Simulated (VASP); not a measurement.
# Li2TlB (P4/mmm) in VASP: single point with PBE

Aim: the single point of Li2TlB with PBE.

Program: VASP 6.6.1. These are calculated values, not measurements. Logs are shortened: lines on timing, memory, paths and dates and some standing lists are left out, and cuts for length are marked.

### 1 The cell of the first run

It takes space group P4/mmm (No. 123, tetragonal). Conventional cell: a = 3.720 Å, b = 3.720 Å, c = 5.160 Å, α = 90.00°, β = 90.00°, γ = 90.00°. Li (site symmetry 4/mmm) has 2 B at 2.58 Å and 4 Tl at 2.63 Å within 3.4 Å. Within 3.4 Å of Li (site symmetry 4/mmm) lie 2 Tl at 2.58 Å and 4 B at 2.63 Å. Within 3.4 Å of Tl (site symmetry 4/mmm) lie 6 Li at 2.58 to 2.63 Å. Within 3.4 Å of B (site symmetry 4/mmm) lie 6 Li at 2.58 to 2.63 Å.

The cell was generated, and may not be a known phase.

### 2 Single point, PBE

File INCAR:

```
SYSTEM = Li2TlB
ALGO     = All            ! electronic algorithm
EDIFF    = 1E-6           ! SCF threshold, eV
ENCUT    = 1000           ! plane-wave cutoff, eV
GGA      = PE             ! functional
GGA_COMPAT= .FALSE.      
ISEARCH  = 1            
ISIF     = 2              ! what is computed and relaxed
ISMEAR   = 0              ! smearing method
KPAR     = 4            
LASPH    = .TRUE.         ! aspherical terms in the spheres
LCHARG   = .TRUE.         ! write CHGCAR
LREAL    = .FALSE.        ! projectors in reciprocal space
LVHAR    = .TRUE.       
LWAVE    = .FALSE.        ! write WAVECAR
NBANDS   = 19             ! bands
NELM     = 300            ! most SCF steps
PREC     = Accurate       ! precision mode
SIGMA    = 0.1            ! smearing width, eV
```

File KPOINTS:

```
k-points
0
G
  12 12 10
  0 0 0
```

File POSCAR:

```
Li2TlB
1.0
    3.7198983179      0.0000000000      0.0000000000
    0.0000000000      3.7198983179      0.0000000000
    0.0000000000      0.0000000000      5.1603954481
Li Tl B
2 1 1
Direct
    0.0000000000      0.0000000000      0.0000000000
    0.5000000000      0.5000000000      0.5000000000
    0.5000000000      0.5000000000      0.0000000000
    0.0000000000      0.0000000000      0.5000000000
```

Potentials or basis: VASP PAW PBE potentials, release 64 (Li_sv, Tl_d, B).

The run is started by

```
$ cat potpaw_PBE.64/Li_sv/POTCAR potpaw_PBE.64/Tl_d/POTCAR potpaw_PBE.64/B/POTCAR > POTCAR
$ mpirun -np 4 vasp_std > vasp.out
```

OUTCAR:

```text
SYSTEM = Li2TlB
   EDIFF = 1E-6
   ENCUT = 1000
   GGA = PE
   ISIF = 2
   ISMEAR = 0
   LASPH = .TRUE.
   LREAL = .FALSE.
   NELM = 300
   PREC = Accurate

 ion  position               nearest neighbor table
   1  0.000  0.000  0.000-   3 2.63   3 2.63   3 2.63   3 2.63
   2  0.500  0.500  0.500-   3 2.58   3 2.58
   3  0.500  0.500  0.000-   2 2.58   2 2.58   1 2.63   1 2.63   1 2.63   1 2.63
   4  0.000  0.000  0.500-

  LATTYP: Found a simple tetragonal cell.
 ALAT       =     3.7198983179
 C/A-ratio  =     1.3872409961

  Lattice vectors:

 A1 = (   3.7198983179,   0.0000000000,   0.0000000000)
 A2 = (   0.0000000000,   3.7198983179,   0.0000000000)
 A3 = (   0.0000000000,   0.0000000000,   5.1603954481)

Analysis of symmetry for initial positions (statically):
=====================================================================
 Subroutine PRICEL returns:
 Original cell was already a primitive cell.

 Routine SETGRP: Setting up the symmetry group for a
 simple tetragonal supercell.

 Subroutine GETGRP returns: Found 16 space group operations
 (whereof 16 operations were pure point group operations)
 out of a pool of 16 trial point group operations.

The static configuration has the point symmetry D_4h.

Analysis of symmetry for dynamics (positions and initial velocities):
=====================================================================
 Subroutine PRICEL returns:
 Original cell was already a primitive cell.

 Routine SETGRP: Setting up the symmetry group for a
 simple tetragonal supercell.

 Subroutine GETGRP returns: Found 16 space group operations
 (whereof 16 operations were pure point group operations)
 out of a pool of 16 trial point group operations.

The dynamic configuration has the point symmetry D_4h.

 Subroutine INISYM returns: Found 16 space group operations
 (whereof 16 operations are pure point group operations),
 and found     1 'primitive' translations

----------------------------------------------------------------------------------------

                                     Primitive cell

  volume of cell :      71.4077

  direct lattice vectors                    reciprocal lattice vectors
     3.719898318  0.000000000  0.000000000     0.268824552  0.000000000  0.000000000
     0.000000000  3.719898318  0.000000000     0.000000000  0.268824552  0.000000000
     0.000000000  0.000000000  5.160395448     0.000000000  0.000000000  0.193783599

  length of vectors
     3.719898318  3.719898318  5.160395448     0.268824552  0.268824552  0.193783599

  position of ions in fractional coordinates (direct lattice)
     0.000000000  0.000000000  0.000000000
     0.500000000  0.500000000  0.500000000
     0.500000000  0.500000000  0.000000000
     0.000000000  0.000000000  0.500000000

  ion indices of the primitive-cell ions
   primitive index   ion index
                 1           1
                 2           2
                 3           3
                 4           4

----------------------------------------------------------------------------------------

 KPOINTS: k-points

Automatic generation of k-mesh.
 Grid dimensions read from file:
 generate k-points for:   12   12   10

 Generating k-lattice:

  Cartesian coordinates                     Fractional coordinates (reciprocal lattice)
     0.022402046  0.000000000  0.000000000     0.083333333  0.000000000  0.000000000
     0.000000000  0.022402046  0.000000000     0.000000000  0.083333333  0.000000000
     0.000000000  0.000000000  0.019378360     0.000000000  0.000000000  0.100000000

  Length of vectors
     0.022402046  0.022402046  0.019378360

  Shift w.r.t. Gamma in fractional coordinates (k-lattice)
     0.000000000  0.000000000  0.000000000

 Subroutine IBZKPT returns following result:
 ===========================================

 Found    168 irreducible k-points:

 Following reciprocal coordinates:
            Coordinates               Weight
  0.000000  0.000000  0.000000      1.000000
  0.083333  0.000000  0.000000      4.000000
  0.166667  0.000000  0.000000      4.000000
  0.250000  0.000000  0.000000      4.000000
  0.333333  0.000000  0.000000      4.000000
  0.416667  0.000000  0.000000      4.000000
[... 16 lines left out ...]
  0.333333  0.333333  0.000000      4.000000
  0.416667  0.333333  0.000000      8.000000
 [... further k-points ...]
   k-points           NKPTS =    168   k-points in BZ     NKDIM =    168   number of bands    NBANDS=     19
   number of dos      NEDOS =    301   number of ions     NIONS =      4
   total plane-waves  NPLWV =  86400
   dimension x,y,z NGX =    40 NGY =   40 NGZ =   54
   dimension x,y,z NGXF=    80 NGYF=   80 NGZF=  108
   ions per type =               2   1   1
   NGX,Y,Z   is equivalent  to a cutoff of  17.88, 17.88, 17.40 a.u.
   NGXF,Y,Z  is equivalent  to a cutoff of  35.75, 35.75, 34.79 a.u.
 SYSTEM =  Li2TlB
   PREC   = accura    normal or accurate (medium, high low for compatibility)
   ISTART =      0    job   : 0-new  1-cont  2-samecut
   ICHARG =      2    charge: 1-file 2-atom 10-const
   ISPIN  =      1    spin polarized calculation?
   LNONCOLLINEAR =      F non collinear calculations
   LSORBIT =      F    spin-orbit coupling
   LASPH  =      T    aspherical Exc in radial PAW
   ENCUT  = 1000.0 eV  73.50 Ry    8.57 a.u.   9.59  9.59 13.31*2*pi/ulx,y,z
   NELM   =    300;   NELMIN=  2; NELMDL= -5     # of ELM steps
   EDIFF  = 0.1E-05   stopping-criterion for ELM
   LREAL  =      F    real-space projection
   EDIFFG = 0.1E-04   stopping-criterion for IOM
   NSW    =      0    number of steps for IOM
   IBRION =     -1    ionic relax: 0-MD 1-quasi-New 2-CG
   NFREE  =      0    steps in history (QN), initial steepest desc. (CG)
   ISIF   =      2    stress and relaxation
   ISYM   =      2    0-nonsym 1-usesym 2-fastsym
   POTIM  = 0.5000    time-step for ionic-motion
   TEBEG  =    0.0;   TEEND  =   0.0 temperature during run
   PSTRESS=    0.0 pullay stress
   NELECT =      22.0000    total number of electrons
   NUPDOWN=      -1.0000    fix difference up-down
   EMIN   =  10.00;   EMAX   =-10.00  energy-range for DOS
   EFERMI =   0.00;   METHOD = LEGACY
   ISMEAR =     0;   SIGMA  =   0.10  broadening in eV -4-tet -1-fermi 0-gaus
   EFERMI_NEDOS =   21; number of points for ismear=-14 and -15
   IALGO  =     58    algorithm
   IMIX   =      4    mixing-type and parameters
     AMIX     =   0.40;   BMIX     =  1.00
     AMIX_MAG =   1.60;   BMIX_MAG =  1.00
  volume/ion in A,a.u.               =      17.85       120.47
  Fermi-wavevector in a.u.,A,eV,Ry     =   1.105692  2.089454 16.633856  1.222554
  Thomas-Fermi vector in A             =   2.242182
   LORBIT       =      0    0 simple, 1 ext, 2 COOP (PROOUT), +10 PAW based schemes
   GGA     = PE    functional components
   LHFCALC =     F    Hartree Fock is set to
   AEXX    =    0.0000 exact exchange contribution
   IVDW    =     0    specifies the selected vdW correction
   LEPSILON=     F    determine dielectric tensor
   LRPA    =     F    only Hartree local field effects (RPA)
 non-spin polarized calculation
 Gauss-broadening in eV      SIGMA  =   0.10
  energy-cutoff  :     1000.00
  volume of cell :       71.41
 maximum number of plane-waves:      5170
 NGX is ok and might be reduce to    40

 number of electron      22.0000003 magnetization

 Free energy of the ion-electron system (eV)
  ---------------------------------------------------
  ext. energy  EPLUGINS =         0.00000000
  ---------------------------------------------------
  free energy    TOTEN  =        -9.48331128 eV

  energy without entropy =       -9.47308587  energy(sigma->0) =       -9.47819858

 E-fermi :   3.4973     XC(G=0):  -9.1103

 val. band max:        3.4866642637   @ k =   0.2500   0.1667   0.4000
 cond. band min:       3.5012920173   @ k =   0.2500   0.2500   0.4000
 fundamental gap:      0.0146277536
 Fermi energy:         3.4972525728

 k-point     1 :       0.0000    0.0000    0.0000
  band No.  band energies     occupation
      1     -42.8096      2.00000
      2     -42.6037      2.00000
      3      -8.4873      2.00000
      4      -8.4840      2.00000
      5      -8.2728      2.00000
      6      -8.2141      2.00000
[... 11 lines left out ...]
     18      14.0852      0.00000
     19      14.1848      0.00000

 k-point     2 :       0.0833    0.0000    0.0000
  band No.  band energies     occupation
      1     -42.8096      2.00000
      2     -42.6037      2.00000
      3      -8.4856      2.00000
      4      -8.4678      2.00000
      5      -8.2813      2.00000
      6      -8.2224      2.00000
[... 11 lines left out ...]
     18      13.6347      0.00000
     19      13.7004      0.00000

 k-point     3 :       0.1667    0.0000    0.0000
  band No.  band energies     occupation
      1     -42.8094      2.00000
      2     -42.6036      2.00000
      3      -8.4869      2.00000
      4      -8.4182      2.00000
      5      -8.3043      2.00000
      6      -8.2448      2.00000
[... 11 lines left out ...]
     18      13.0563      0.00000
     19      13.0720      0.00000

 k-point     4 :       0.2500    0.0000    0.0000
  band No.  band energies     occupation
      1     -42.8091      2.00000
      2     -42.6034      2.00000
      3      -8.4888      2.00000
      4      -8.3513      2.00000
      5      -8.3355      2.00000
      6      -8.2750      2.00000
[... 11 lines left out ...]
     18      12.4987      0.00000
     19      12.8545      0.00000

 k-point     5 :       0.3333    0.0000    0.0000
  band No.  band energies     occupation
      1     -42.8088      2.00000
      2     -42.6033      2.00000
      3      -8.4908      2.00000
      4      -8.3663      2.00000
      5      -8.3047      2.00000
      6      -8.2858      2.00000
[... 11 lines left out ...]
     18      12.1125      0.00000
     19      12.9097      0.00000
[... 334 lines left out ...]
      2     -42.6029      2.00000
      3      -8.4299      2.00000
      4      -8.3859      2.00000
      5      -8.3141      2.00000
      6      -8.2576      2.00000
[... 11 lines left out ...]
     18      11.7925      0.00000
     19      12.5194      0.00000

 k-point    22 :       0.5000    0.2500    0.0000
  band No.  band energies     occupation
      1     -42.8084      2.00000
      2     -42.6028      2.00000
      3      -8.4362      2.00000
      4      -8.3847      2.00000
      5      -8.3214      2.00000
      6      -8.2564      2.00000
[... 11 lines left out ...]
     18      11.5670      0.00000
     19      12.0752      0.00000

 k-point    23 :       0.3333    0.3333    0.0000
  band No.  band energies     occupation
      1     -42.8084      2.00000
      2     -42.6028      2.00000
      3      -8.4340      2.00000
      4      -8.3648      2.00000
      5      -8.2914      2.00000
      6      -8.2850      2.00000
[... 11 lines left out ...]
     18      11.7395      0.00000
     19      12.3529      0.00000

 k-point    24 :       0.4167    0.3333    0.0000
  band No.  band energies     occupation
      1     -42.8083      2.00000
      2     -42.6027      2.00000
      3      -8.4498      2.00000
      4      -8.3529      2.00000
      5      -8.3080      2.00000
      6      -8.2840      2.00000
[... 11 lines left out ...]
     18      11.3382      0.00000
     19      11.5605      0.00000

 [... further k-points ...]
[... 5 lines left out ...]
  --------------------------------------------------------------------------------------
  -------------------------------------------------------------------------------------
  Total       -0.0198168     -0.0198168     -0.0086730      0.0000000      0.0000000      0.0000000
  in kB       -0.4446296     -0.4446296     -0.1945969      0.0000000      0.0000000      0.0000000
  external PRESSURE =      -0.3612853 kB  Pullay stress =       0.0000000 kB

 VOLUME and BASIS-vectors are now :
 -----------------------------------------------------------------------------
  energy-cutoff  :     1000.00
  volume of cell :       71.41
      direct lattice vectors                 reciprocal lattice vectors
     3.719898318  0.000000000  0.000000000     0.268824552  0.000000000  0.000000000
     0.000000000  3.719898318  0.000000000     0.000000000  0.268824552  0.000000000
     0.000000000  0.000000000  5.160395448     0.000000000  0.000000000  0.193783599

 POSITION                                       TOTAL-FORCE (eV/Angst)
 -----------------------------------------------------------------------------------
      0.00000      0.00000      0.00000         0.000000      0.000000      0.000000
      1.85995      1.85995      2.58020         0.000000      0.000000      0.000000
      1.85995      1.85995      0.00000         0.000000      0.000000      0.000000
      0.00000      0.00000      2.58020         0.000000      0.000000      0.000000
 -----------------------------------------------------------------------------------
    total drift:                               -0.000000     -0.000000     -0.000000

  FREE ENERGIE OF THE ION-ELECTRON SYSTEM (eV)
  ---------------------------------------------------
  free  energy   TOTEN  =        -9.4833112824 eV

  energy  without entropy=       -9.4730856650  energy(sigma->0) =       -9.47819847
```

Wall time 1.7 min (4 MPI ranks of Intel Xeon 6975P-C (Granite Rapids), shared host); peak memory 1.2 GiB.

What came out:

- Free energy: -9.4833 eV
- Pressure: 0.0 GPa
- Band gap on the k mesh: zero (bands 11 and 12 overlap by 2.52 eV)

Caveat: spin-orbit coupling is left out, which moves the levels of the heavy elements.
